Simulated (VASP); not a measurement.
# NbH2 (Fm-3m) in VASP: further runs, part 2 of 2

VASP 6.6.1. The steps go on from the part before.

**3. Single point, LDA**

Contents of INCAR:

```
SYSTEM = NbH2
ALGO     = Normal         ! electronic algorithm
EDIFF    = 1E-6           ! SCF threshold, eV
ENCUT    = 500            ! plane-wave cutoff, eV
GGA      = CA             ! functional
GGA_COMPAT= .FALSE.      
ISIF     = 2              ! what is computed and relaxed
ISMEAR   = 0              ! smearing method
LASPH    = .TRUE.         ! aspherical terms in the spheres
LCHARG   = .FALSE.        ! write CHGCAR
LREAL    = .FALSE.        ! projectors in reciprocal space
LWAVE    = .FALSE.        ! write WAVECAR
NBANDS   = 14             ! bands
NELM     = 120            ! most SCF steps
PREC     = Accurate       ! precision mode
SIGMA    = 0.1            ! smearing width, eV
```

Contents of KPOINTS:

```
k-points
0
G
  8 8 8
  0 0 0
```

Contents of POSCAR:

```
NbH2
1.0
    0.0000000000      2.2482910151      2.2482910151
    2.2482910151      0.0000000000      2.2482910151
    2.2482910151      2.2482910151      0.0000000000
Nb H
1 2
Direct
    0.0000000000      0.0000000000      0.0000000000
    0.2500000000      0.2500000000      0.2500000000
    0.7500000000      0.7500000000      0.7500000000
```

Potentials or basis: VASP PAW LDA potentials, release 64 (Nb_sv, H).

Run with:

```console
cat potpaw_LDA.64/Nb_sv/POTCAR potpaw_LDA.64/H/POTCAR > POTCAR
mpirun -np 1 vasp_std > vasp.out
```

OUTCAR:

```text
SYSTEM = NbH2
   EDIFF = 1E-6
   ENCUT = 500
   GGA = CA
   ISIF = 2
   ISMEAR = 0
   LASPH = .TRUE.
   LREAL = .FALSE.
   NELM = 120
   PREC = Accurate

 ion  position               nearest neighbor table
   1  0.000  0.000  0.000-   2 1.95   3 1.95   3 1.95   3 1.95   3 1.95   2 1.95   2 1.95   2 1.95

   2  0.250  0.250  0.250-   1 1.95   1 1.95   1 1.95   1 1.95
   3  0.750  0.750  0.750-   1 1.95   1 1.95   1 1.95   1 1.95

  LATTYP: Found a face centered cubic cell.
 ALAT       =     4.4965820302

  Lattice vectors:

 A1 = (   0.0000000000,   2.2482910151,   2.2482910151)
 A2 = (   2.2482910151,   0.0000000000,   2.2482910151)
 A3 = (   2.2482910151,   2.2482910151,   0.0000000000)

Analysis of symmetry for initial positions (statically):
=====================================================================
 Subroutine PRICEL returns:
 Original cell was already a primitive cell.

 Routine SETGRP: Setting up the symmetry group for a
 face centered cubic supercell.

 Subroutine GETGRP returns: Found 48 space group operations
 (whereof 48 operations were pure point group operations)
 out of a pool of 48 trial point group operations.

The static configuration has the point symmetry O_h .

Analysis of symmetry for dynamics (positions and initial velocities):
=====================================================================
 Subroutine PRICEL returns:
 Original cell was already a primitive cell.

 Routine SETGRP: Setting up the symmetry group for a
 face centered cubic supercell.

 Subroutine GETGRP returns: Found 48 space group operations
 (whereof 48 operations were pure point group operations)
 out of a pool of 48 trial point group operations.

The dynamic configuration has the point symmetry O_h .

 Subroutine INISYM returns: Found 48 space group operations
 (whereof 48 operations are pure point group operations),
 and found     1 'primitive' translations

----------------------------------------------------------------------------------------

                                     Primitive cell

  volume of cell :      22.7294

  direct lattice vectors                    reciprocal lattice vectors
     0.000000000  2.248291015  2.248291015    -0.222391139  0.222391139  0.222391139
     2.248291015  0.000000000  2.248291015     0.222391139 -0.222391139  0.222391139
     2.248291015  2.248291015  0.000000000     0.222391139  0.222391139 -0.222391139

  length of vectors
     3.179563646  3.179563646  3.179563646     0.385192752  0.385192752  0.385192752

  position of ions in fractional coordinates (direct lattice)
     0.000000000  0.000000000  0.000000000
     0.250000000  0.250000000  0.250000000
     0.750000000  0.750000000  0.750000000

  ion indices of the primitive-cell ions
   primitive index   ion index
                 1           1
                 2           2
                 3           3

----------------------------------------------------------------------------------------

 KPOINTS: k-points

Automatic generation of k-mesh.
 Grid dimensions read from file:
 generate k-points for:    8    8    8
[... 45 lines left out ...]
 [... further k-points ...]
   k-points           NKPTS =     29   k-points in BZ     NKDIM =     29   number of bands    NBANDS=     14
   number of dos      NEDOS =    301   number of ions     NIONS =      3
   total plane-waves  NPLWV =  13824
   dimension x,y,z NGX =    24 NGY =   24 NGZ =   24
   dimension x,y,z NGXF=    48 NGYF=   48 NGZF=   48
   ions per type =               1   2
   NGX,Y,Z   is equivalent  to a cutoff of  12.55, 12.55, 12.55 a.u.
   NGXF,Y,Z  is equivalent  to a cutoff of  25.10, 25.10, 25.10 a.u.
 SYSTEM =  NbH2
   PREC   = accura    normal or accurate (medium, high low for compatibility)
   ISTART =      0    job   : 0-new  1-cont  2-samecut
   ICHARG =      2    charge: 1-file 2-atom 10-const
   ISPIN  =      1    spin polarized calculation?
   LNONCOLLINEAR =      F non collinear calculations
   LSORBIT =      F    spin-orbit coupling
   LASPH  =      T    aspherical Exc in radial PAW
   ENCUT  =  500.0 eV  36.75 Ry    6.06 a.u.   5.80  5.80  5.80*2*pi/ulx,y,z
   NELM   =    120;   NELMIN=  2; NELMDL= -5     # of ELM steps
   EDIFF  = 0.1E-05   stopping-criterion for ELM
   LREAL  =      F    real-space projection
   EDIFFG = 0.1E-04   stopping-criterion for IOM
   NSW    =      0    number of steps for IOM
   IBRION =     -1    ionic relax: 0-MD 1-quasi-New 2-CG
   NFREE  =      0    steps in history (QN), initial steepest desc. (CG)
   ISIF   =      2    stress and relaxation
   ISYM   =      2    0-nonsym 1-usesym 2-fastsym
   POTIM  = 0.5000    time-step for ionic-motion
   TEBEG  =    0.0;   TEEND  =   0.0 temperature during run
   PSTRESS=    0.0 pullay stress
   NELECT =      15.0000    total number of electrons
   NUPDOWN=      -1.0000    fix difference up-down
   EMIN   =  10.00;   EMAX   =-10.00  energy-range for DOS
   EFERMI =   0.00;   METHOD = LEGACY
   ISMEAR =     0;   SIGMA  =   0.10  broadening in eV -4-tet -1-fermi 0-gaus
   EFERMI_NEDOS =   21; number of points for ismear=-14 and -15
   IALGO  =     38    algorithm
   IMIX   =      4    mixing-type and parameters
     AMIX     =   0.40;   BMIX     =  1.00
     AMIX_MAG =   1.60;   BMIX_MAG =  1.00
  volume/ion in A,a.u.               =       7.58        51.13
  Fermi-wavevector in a.u.,A,eV,Ry     =   1.425310  2.693446 27.640360  2.031509
  Thomas-Fermi vector in A             =   2.545708
   LORBIT       =      0    0 simple, 1 ext, 2 COOP (PROOUT), +10 PAW based schemes
   GGA     = CA    functional components
   LHFCALC =     F    Hartree Fock is set to
   AEXX    =    0.0000 exact exchange contribution
   IVDW    =     0    specifies the selected vdW correction
   LEPSILON=     F    determine dielectric tensor
   LRPA    =     F    only Hartree local field effects (RPA)
 non-spin polarized calculation
 Gauss-broadening in eV      SIGMA  =   0.10
  energy-cutoff  :      500.00
  volume of cell :       22.73
 maximum number of plane-waves:       589
   NGX = 11   NGY = 11   NGZ = 11

 number of electron      14.9999998 magnetization

 Free energy of the ion-electron system (eV)
  ---------------------------------------------------
  ext. energy  EPLUGINS =         0.00000000
  ---------------------------------------------------
  free energy    TOTEN  =       -19.26871649 eV

  energy without entropy =      -19.26106959  energy(sigma->0) =      -19.26489304

 E-fermi :  10.3717     XC(G=0): -12.4568

 val. band max:       10.2571831257   @ k =   0.5000   0.2500   0.1250
 cond. band min:      10.3780467178   @ k =   0.2500   0.2500   0.0000
 fundamental gap:      0.1208635921
 Fermi energy:        10.3716963325

 k-point     1 :       0.0000    0.0000    0.0000
  band No.  band energies     occupation
      1     -44.7132      2.00000
      2     -20.6096      2.00000
      3     -20.6096      2.00000
      4     -20.6096      2.00000
      5      -0.5239      2.00000
      6       8.8849      2.00000
      7       8.8849      2.00000
      8       8.8849      2.00000
      9       9.2671      2.00000
     10      11.6619      0.00000
     11      11.6619      0.00000
     12      23.0269      0.00000
     13      23.8725      0.00000
     14      23.8725      0.00000
[... 377 lines left out ...]
      1     -44.5894      2.00000
      2     -21.3076      2.00000
      3     -20.9314      2.00000
      4     -20.7729      2.00000
      5       2.7137      2.00000
      6       4.5724      2.00000
      7       7.8431      2.00000
      8      10.0795      1.99996
      9      12.6822      0.00000
     10      14.1925      0.00000
     11      16.1415      0.00000
     12      18.7198      0.00000
     13      19.4231      0.00000
     14      22.7396      0.00000

 [... further k-points ...]

------------------------ aborting loop because EDIFF is reached ----------------------------------------

  FORCE on cell =-STRESS in cart. coord.  units (eV):
  Direction    XX          YY          ZZ          XY          YZ          ZX
  --------------------------------------------------------------------------------------
  -------------------------------------------------------------------------------------
  Total       -0.0324863     -0.0324863     -0.0324863     -0.0000000      0.0000000     -0.0000000
  in kB       -2.2899361     -2.2899361     -2.2899361     -0.0000000      0.0000000     -0.0000000
  external PRESSURE =      -2.2899361 kB  Pullay stress =       0.0000000 kB

 VOLUME and BASIS-vectors are now :
 -----------------------------------------------------------------------------
  energy-cutoff  :      500.00
  volume of cell :       22.73
      direct lattice vectors                 reciprocal lattice vectors
     0.000000000  2.248291015  2.248291015    -0.222391139  0.222391139  0.222391139
     2.248291015  0.000000000  2.248291015     0.222391139 -0.222391139  0.222391139
     2.248291015  2.248291015  0.000000000     0.222391139  0.222391139 -0.222391139

 POSITION                                       TOTAL-FORCE (eV/Angst)
 -----------------------------------------------------------------------------------
      0.00000      0.00000      0.00000         0.000000      0.000000     -0.000000
      1.12415      1.12415      1.12415         0.000000      0.000000      0.000000
      3.37244      3.37244      3.37244        -0.000000     -0.000000     -0.000000
 -----------------------------------------------------------------------------------
    total drift:                               -0.000000      0.000000      0.000000

  FREE ENERGIE OF THE ION-ELECTRON SYSTEM (eV)
  ---------------------------------------------------
  free  energy   TOTEN  =       -19.2687164875 eV

  energy  without entropy=      -19.2610695857  energy(sigma->0) =      -19.26489304
```

Run time: 6 s. Hardware: 1 thread of Intel Xeon 8481C, shared host; peak memory 0.13 GiB.

Results:

* Free energy: -19.2687 eV
* Pressure: -0.2 GPa
* Band gap on the k mesh: zero (an odd number of electrons rules out a gap without spin polarisation)

Levels at points of the mesh, in eV from the Fermi level:
| k point | band 3 | band 4 | band 5 | band 6 | band 7 | band 8 | band 9 | band 10 | band 11 | band 12 |
| --- | --- | --- | --- | --- | --- | --- | --- | --- | --- | --- |
| (0.00, 0.00, 0.00) | -30.98 | -30.98 | -10.90 | -1.49 | -1.49 | -1.49 | -1.10 | 1.29 | 1.29 | 12.66 |
| (0.50, 0.00, 0.00) | -31.08 | -31.08 | -8.62 | -4.88 | -1.33 | -1.33 | 2.76 | 2.76 | 5.15 | 6.47 |
| (0.50, 0.50, 0.00) | -31.25 | -31.25 | -7.79 | -4.94 | -4.59 | 2.94 | 3.01 | 3.01 | 7.31 | 7.31 |

Caveat: an odd number of electrons without spin polarisation forces a metal; a magnetic or distorted state may lie lower.

The gap in the log of VASP goes by the Fermi energy; the results here count the filled bands.